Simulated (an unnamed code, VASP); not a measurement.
## CsBe3Ag in VASP and in the unnamed code

```
CELL_PARAMETERS angstrom
4.69579 0.00000 0.00000
0.00000 4.69579 0.00000
0.00000 0.00000 4.69579
ATOMIC_POSITIONS crystal
Cs 0.00000 0.00000 0.00000
Be 0.00000 0.50000 0.50000
Be 0.50000 0.00000 0.50000
Be 0.50000 0.50000 0.00000
Ag 0.50000 0.50000 0.50000
```

Change from the starting cell: species swapped into the TlCuCl3 type (Pm-3m, No. 221).

Alike in both runs: task relaxation of cell and atoms; functional PBE; k mesh 8 × 8 × 8; occupations gaussian, width 0.02 eV; no spin polarisation.

|  | VASP | unnamed code |
| --- | --- | --- |
| version | VASP 6.6.1 | unnamed code |
| potentials or method | VASP PAW PBE potentials, release 64 (Cs_sv, Be, Ag) | scalar-relativistic, plane waves, PAW |
| plane-wave cutoff (eV) | 600 | 420 |
| valence electrons in the cell | 26 | 34 |

The unnamed code gave:

| Property | Result |
| --- | --- |
| gap on the k mesh at the Fermi level, each at its own relaxed structure (eV) | none |
| relaxed volume (Å³/atom) | 21.03 |
| relaxed length of the cell vector where the two differ most in proportion (Å) | 4.720 |

Problem. Which values does VASP return?

Solution. gap on the k mesh at the Fermi level, each at its own relaxed structure (eV): none; relaxed volume (Å³/atom): 21.05; relaxed length of the cell vector where the two differ most in proportion (Å): 4.721.

A gap of «none» marks a metal or a gap that the smearing closes. VASP's potentials hold 26 valence electrons a cell and the unnamed code's 34, so a difference there can come from the potentials and not from the codes.

Spin-orbit coupling is off throughout.

Run times:

- unnamed code: 7.9 s of wall time on 1 thread of an Intel Xeon 6975P-C (Granite Rapids), started by `dft run input.yaml --threads 1 --pin off --max-ram 2560MiB --backend cpu --events-out ev --progress --plain --runs-dir out`.

Each time is that of a single run on a host shared with other jobs, which can slow it. The unnamed code's time covers its whole relaxation, of 3 steps. The unnamed code was a development build. These times show the scale of the cost.
